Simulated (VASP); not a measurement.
# Ta (Im-3m) in VASP: single point with LDA

Aim: the single point of Ta with LDA.

Program: VASP 6.6.1. These are calculated values, not measurements. Logs are shortened: lines on timing, memory, paths and dates and some standing lists are left out, and cuts for length are marked.

### Step 1. The cell of the first run

Symmetry: Im-3m, No. 229, cubic system. The conventional cell has a = 3.253 Å, b = 3.253 Å, c = 3.253 Å, α = 90.00°, β = 90.00°, γ = 90.00°. Ta (site symmetry m-3m) has 14 Ta at 2.82 to 3.25 Å within 3.7 Å.

### Step 2. Single point, LDA

File INCAR:

```
PREC = Accurate
ENCUT = 500
EDIFF = 1E-6
ISMEAR = 0
SIGMA = 0.1
LREAL = F
LASPH = T
NELM = 120
ALGO = Normal
ISIF = 2
LWAVE = F
LCHARG = F
GGA = CA
NBANDS = 12
GGA_COMPAT = F
```

File KPOINTS:

```
Automatic mesh
0
Gamma
  18 18 18
```

File POSCAR:

```
Ta
1.0
   -1.6263574658      1.6263574658      1.6263574658
    1.6263574658     -1.6263574658      1.6263574658
    1.6263574658      1.6263574658     -1.6263574658
Ta
1
Direct
    0.0000000000      0.0000000000      0.0000000000
```

Potentials or basis: VASP PAW LDA potentials, release 64 (Ta_pv).

Launch:

```sh
cat potpaw_LDA.64/Ta_pv/POTCAR > POTCAR
mpirun -np 1 vasp_std > vasp.out
```

OUTCAR:

```text
PREC = Accurate
   ENCUT = 500
   EDIFF = 1E-6
   ISMEAR = 0
   LREAL = F
   LASPH = T
   NELM = 120
   ISIF = 2
   GGA = CA

 ion  position               nearest neighbor table
   1  0.000  0.000  0.000-

  LATTYP: Found a body centered cubic cell.
 ALAT       =     3.2527149316

  Lattice vectors:

 A1 = (  -1.6263574658,   1.6263574658,   1.6263574658)
 A2 = (   1.6263574658,  -1.6263574658,   1.6263574658)
 A3 = (   1.6263574658,   1.6263574658,  -1.6263574658)

Analysis of symmetry for initial positions (statically):
=====================================================================
 Subroutine PRICEL returns:
 Original cell was already a primitive cell.

 Routine SETGRP: Setting up the symmetry group for a
 body centered cubic supercell.

 Subroutine GETGRP returns: Found 48 space group operations
 (whereof 48 operations were pure point group operations)
 out of a pool of 48 trial point group operations.

The static configuration has the point symmetry O_h .

Analysis of symmetry for dynamics (positions and initial velocities):
=====================================================================
 Subroutine PRICEL returns:
 Original cell was already a primitive cell.

 Routine SETGRP: Setting up the symmetry group for a
 body centered cubic supercell.

 Subroutine GETGRP returns: Found 48 space group operations
 (whereof 48 operations were pure point group operations)
 out of a pool of 48 trial point group operations.

The dynamic configuration has the point symmetry O_h .

 Subroutine INISYM returns: Found 48 space group operations
 (whereof 48 operations are pure point group operations),
 and found     1 'primitive' translations

----------------------------------------------------------------------------------------

                                     Primitive cell

  volume of cell :      17.2071

  direct lattice vectors                    reciprocal lattice vectors
    -1.626357466  1.626357466  1.626357466     0.000000000  0.307435487  0.307435487
     1.626357466 -1.626357466  1.626357466     0.307435487  0.000000000  0.307435487
     1.626357466  1.626357466 -1.626357466     0.307435487  0.307435487  0.000000000

  length of vectors
     2.816933762  2.816933762  2.816933762     0.434779436  0.434779436  0.434779436

  position of ions in fractional coordinates (direct lattice)
     0.000000000  0.000000000  0.000000000

  ion indices of the primitive-cell ions
   primitive index   ion index
                 1           1

----------------------------------------------------------------------------------------

 KPOINTS: Automatic mesh

Automatic generation of k-mesh.
 Grid dimensions read from file:
 generate k-points for:   18   18   18

 Generating k-lattice:

  Cartesian coordinates                     Fractional coordinates (reciprocal lattice)
     0.000000000  0.017079749  0.017079749     0.055555556  0.000000000  0.000000000
     0.017079749  0.000000000  0.017079749     0.000000000  0.055555556  0.000000000
     0.017079749  0.017079749  0.000000000     0.000000000  0.000000000  0.055555556

  Length of vectors
     0.024154413  0.024154413  0.024154413

  Shift w.r.t. Gamma in fractional coordinates (k-lattice)
     0.000000000  0.000000000  0.000000000

 Subroutine IBZKPT returns following result:
 ===========================================

 Found    195 irreducible k-points:

 Following reciprocal coordinates:
            Coordinates               Weight
  0.000000  0.000000  0.000000      1.000000
  0.055556  0.000000  0.000000     12.000000
  0.111111  0.000000  0.000000     12.000000
  0.166667  0.000000  0.000000     12.000000
  0.222222  0.000000  0.000000     12.000000
  0.277778  0.000000  0.000000     12.000000
[... 16 lines left out ...]
  0.333333  0.111111  0.000000     48.000000
  0.388889  0.111111  0.000000     48.000000
 [... further k-points ...]
   k-points           NKPTS =    195   k-points in BZ     NKDIM =    195   number of bands    NBANDS=     12
   number of dos      NEDOS =    301   number of ions     NIONS =      1
   total plane-waves  NPLWV =  13824
   dimension x,y,z NGX =    24 NGY =   24 NGZ =   24
   dimension x,y,z NGXF=    48 NGYF=   48 NGZF=   48
   ions per type =               1
   NGX,Y,Z   is equivalent  to a cutoff of  14.16, 14.16, 14.16 a.u.
   NGXF,Y,Z  is equivalent  to a cutoff of  28.33, 28.33, 28.33 a.u.
 SYSTEM =  unknown system
   PREC   = accura    normal or accurate (medium, high low for compatibility)
   ISTART =      0    job   : 0-new  1-cont  2-samecut
   ICHARG =      2    charge: 1-file 2-atom 10-const
   ISPIN  =      1    spin polarized calculation?
   LNONCOLLINEAR =      F non collinear calculations
   LSORBIT =      F    spin-orbit coupling
   LASPH  =      T    aspherical Exc in radial PAW
   ENCUT  =  500.0 eV  36.75 Ry    6.06 a.u.   5.14  5.14  5.14*2*pi/ulx,y,z
   NELM   =    120;   NELMIN=  2; NELMDL= -5     # of ELM steps
   EDIFF  = 0.1E-05   stopping-criterion for ELM
   LREAL  =      F    real-space projection
   EDIFFG = 0.1E-04   stopping-criterion for IOM
   NSW    =      0    number of steps for IOM
   IBRION =     -1    ionic relax: 0-MD 1-quasi-New 2-CG
   NFREE  =      0    steps in history (QN), initial steepest desc. (CG)
   ISIF   =      2    stress and relaxation
   ISYM   =      2    0-nonsym 1-usesym 2-fastsym
   POTIM  = 0.5000    time-step for ionic-motion
   TEBEG  =    0.0;   TEEND  =   0.0 temperature during run
   PSTRESS=    0.0 pullay stress
   NELECT =      11.0000    total number of electrons
   NUPDOWN=      -1.0000    fix difference up-down
   EMIN   =  10.00;   EMAX   =-10.00  energy-range for DOS
   EFERMI =   0.00;   METHOD = LEGACY
   ISMEAR =     0;   SIGMA  =   0.10  broadening in eV -4-tet -1-fermi 0-gaus
   EFERMI_NEDOS =   21; number of points for ismear=-14 and -15
   IALGO  =     38    algorithm
   IMIX   =      4    mixing-type and parameters
     AMIX     =   0.40;   BMIX     =  1.00
     AMIX_MAG =   1.60;   BMIX_MAG =  1.00
  volume/ion in A,a.u.               =      17.21       116.12
  Fermi-wavevector in a.u.,A,eV,Ry     =   1.410273  2.665029 27.060201  1.988869
  Thomas-Fermi vector in A             =   2.532243
   LORBIT       =      0    0 simple, 1 ext, 2 COOP (PROOUT), +10 PAW based schemes
   GGA     = CA    functional components
   LHFCALC =     F    Hartree Fock is set to
   AEXX    =    0.0000 exact exchange contribution
   IVDW    =     0    specifies the selected vdW correction
   LEPSILON=     F    determine dielectric tensor
   LRPA    =     F    only Hartree local field effects (RPA)
 non-spin polarized calculation
 Gauss-broadening in eV      SIGMA  =   0.10
  energy-cutoff  :      500.00
  volume of cell :       17.21
 maximum number of plane-waves:       466
 NGX is ok and might be reduce to    24

 number of electron      10.9999999 magnetization

 Free energy of the ion-electron system (eV)
  ---------------------------------------------------
  ext. energy  EPLUGINS =         0.00000000
  ---------------------------------------------------
  free energy    TOTEN  =       -12.83268601 eV

  energy without entropy =      -12.82689563  energy(sigma->0) =      -12.82979082

 E-fermi :   5.7809     XC(G=0): -13.0296

 val. band max:        5.7785655878   @ k =  -0.3333   0.3333   0.1667
 cond. band min:       5.7865380313   @ k =  -0.2222   0.2222   0.1667
 fundamental gap:      0.0079724435
 Fermi energy:         5.7808535142

 k-point     1 :       0.0000    0.0000    0.0000
  band No.  band energies     occupation
      1     -26.9349      2.00000
      2     -26.9349      2.00000
      3     -26.9349      2.00000
      4      -2.2275      2.00000
      5       6.4516      0.00000
      6       6.4516      0.00000
      7       6.4516      0.00000
      8       9.8759      0.00000
      9       9.8759      0.00000
     10      19.6275      0.00000
     11      21.0729      0.00000
     12      21.0729      0.00000

 k-point     2 :       0.0556    0.0000    0.0000
  band No.  band energies     occupation
      1     -26.9811      2.00000
      2     -26.9489      2.00000
      3     -26.9352      2.00000
      4      -2.0799      2.00000
      5       6.3558      0.00000
      6       6.4262      0.00000
      7       6.5958      0.00000
      8       9.7159      0.00000
      9       9.8757      0.00000
     10      19.6275      0.00000
     11      21.2082      0.00000
     12      21.3280      0.00000

 k-point     3 :       0.1111    0.0000    0.0000
  band No.  band energies     occupation
      1     -27.1123      2.00000
      2     -26.9889      2.00000
      3     -26.9361      2.00000
      4      -1.6540      2.00000
      5       6.0923      0.00001
      6       6.3179      0.00000
      7       7.0240      0.00000
      8       9.3836      0.00000
      9       9.8835      0.00000
     10      19.6273      0.00000
     11      21.5529      0.00000
     12      22.0673      0.00000
[... 286 lines left out ...]
 k-point    23 :       0.3333    0.1111    0.0000
  band No.  band energies     occupation
      1     -28.1433      2.00000
      2     -27.3726      2.00000
      3     -27.0047      2.00000
      4       1.6149      2.00000
      5       4.3411      2.00000
      6       6.0088      0.00127
      7       9.5762      0.00000
      8      10.8121      0.00000
      9      13.0348      0.00000
     10      18.8320      0.00000
     11      19.6330      0.00000
     12      20.0700      0.00000

 k-point    24 :       0.3889    0.1111    0.0000
  band No.  band energies     occupation
      1     -28.2369      2.00000
      2     -27.4189      2.00000
      3     -27.0066      2.00000
      4       1.6364      2.00000
      5       4.2007      2.00000
      6       6.6755      0.00000
      7       9.6494      0.00000
      8      11.0262      0.00000
      9      14.1056      0.00000
     10      17.9322      0.00000
     11      19.1809      0.00000
     12      19.6457      0.00000

 [... further k-points ...]

------------------------ aborting loop because EDIFF is reached ----------------------------------------

  FORCE on cell =-STRESS in cart. coord.  units (eV):
  Direction    XX          YY          ZZ          XY          YZ          ZX
  --------------------------------------------------------------------------------------
  -------------------------------------------------------------------------------------
  Total        0.0977218      0.0977218      0.0977218      0.0000000      0.0000000     -0.0000000
  in kB        9.0990094      9.0990094      9.0990094      0.0000000      0.0000000     -0.0000000
  external PRESSURE =       9.0990094 kB  Pullay stress =       0.0000000 kB

 VOLUME and BASIS-vectors are now :
 -----------------------------------------------------------------------------
  energy-cutoff  :      500.00
  volume of cell :       17.21
      direct lattice vectors                 reciprocal lattice vectors
    -1.626357466  1.626357466  1.626357466     0.000000000  0.307435487  0.307435487
     1.626357466 -1.626357466  1.626357466     0.307435487  0.000000000  0.307435487
     1.626357466  1.626357466 -1.626357466     0.307435487  0.307435487  0.000000000

 POSITION                                       TOTAL-FORCE (eV/Angst)
 -----------------------------------------------------------------------------------
      0.00000      0.00000      0.00000         0.000000      0.000000      0.000000
 -----------------------------------------------------------------------------------
    total drift:                               -0.000000      0.000000     -0.000000

  FREE ENERGIE OF THE ION-ELECTRON SYSTEM (eV)
  ---------------------------------------------------
  free  energy   TOTEN  =       -12.8326860054 eV

  energy  without entropy=      -12.8268956256  energy(sigma->0) =      -12.82979082
```

It took 20 s on 1 thread of Intel Xeon 8481C, shared host; peak memory 0.16 GiB.

Results:

* Free energy: -12.8327 eV
* Pressure: 0.9 GPa
* Band gap on the k mesh: zero (an odd number of electrons rules out a gap without spin polarisation)

Caveat: spin-orbit coupling is left out, which moves the levels of the heavy elements.
